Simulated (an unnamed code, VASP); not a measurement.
# Two plane-wave programs on AlN

```xyz
4
Lattice="3.1302 0.0000 0.0000 -1.5651 2.7109 0.0000 0.0000 0.0000 5.0180" Properties=species:S:1:pos:R:3 pbc="T T T"
Al    0.0000    1.8072    0.0087
Al    1.5651    0.9036    2.5177
N     0.1010    1.9083    2.0243
N     1.5651    0.9036    4.4322
```

Alike in both runs: task single point; functional PBE; k mesh 12 × 12 × 6; occupations gaussian, width 0.05 eV; no spin polarisation.

|  | VASP | unnamed code |
| --- | --- | --- |
| version | VASP 6.6.1 | unnamed code |
| potentials or method | VASP PAW PBE potentials, release 64 (Al, N) | scalar-relativistic, plane waves, PAW |
| plane-wave cutoff (eV) | 520 | 420 |
| valence electrons in the cell | 16 | 16 |

```csv
,VASP,unnamed code,unnamed code less VASP
gap on the k mesh at the Fermi level (eV),3.80,3.79,-0.009
least direct gap on the mesh (eV),3.80,3.79,-0.009
pressure (GPa),1.6,1.8,+0.24
"traceless stress, the component that is largest in VASP (GPa)",7.12,7.10,-0.023
rms of the force components (eV/Å),1.071,1.066,-0.0046
```

Atom by atom the forces differ by 0.005 eV/Å (rms over components). With one functional, cell and mesh, what is left measures potentials, basis and numerics.

How long it took:

- unnamed code: 20 s of wall time on 1 thread of an Arm Neoverse V1, started by `dft run input.yaml --threads 1 --pin off --max-ram 2560MiB --backend cpu --events-out ev --progress --plain --runs-dir out`.

Each run was timed once on a shared host, so it is rough. A time includes anything else that the run computed. The unnamed code was a development build. These times show the scale of the cost.
